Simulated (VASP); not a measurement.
Here is a VASP 6.6.1 calculation.

Contents of INCAR:

```
PREC = Accurate
ENCUT = 600
EDIFF = 1E-8
ISMEAR = 0
SIGMA = 0.01
LREAL = False
LASPH = True
NELM = 120
ALGO = Normal
ISIF = 2
LWAVE = False
LCHARG = False
GGA = CA
IBRION = 8
NSW = 1
LEPSILON = True
GGA_COMPAT = False
```

File KPOINTS:

```
Automatic mesh
0
Gamma
  8 8 8
```

File POSCAR:

```
ZrO2
1.0
    0.0000000000      2.4692379433      2.4692379433
    2.4692379433      0.0000000000      2.4692379433
    2.4692379433      2.4692379433      0.0000000000
Zr O
1 2
Direct
    0.0000000000      0.0000000000      0.0000000000
    0.2500000000      0.2500000000      0.2500000000
    0.7500000000      0.7500000000      0.7500000000
```

Potentials or basis: VASP PAW LDA potentials, release 64 (Zr_sv, O).

Launch:

```bash
$ cat potpaw_LDA.64/Zr_sv/POTCAR potpaw_LDA.64/O/POTCAR > POTCAR
$ mpirun -np 1 vasp_std > vasp.out
```

(1) Estimate the electronic dielectric tensor (diagonal).

(2) Estimate the Born charges (mean of the diagonal).

(3) Predict the highest phonon frequency at Γ, LO-TO splitting left out.

Answers

(1) 5.78.

(2) Zr +5.76; O -2.88 e.

(3) 632 cm⁻¹.

Caveat: the cell stands under pressure or tension, which shifts response properties.

Run time: the LDA phonon run behind this took 7.7 min of wall time on one MPI rank of Intel Xeon Platinum 8488C (Sapphire Rapids). The host was shared with other jobs.
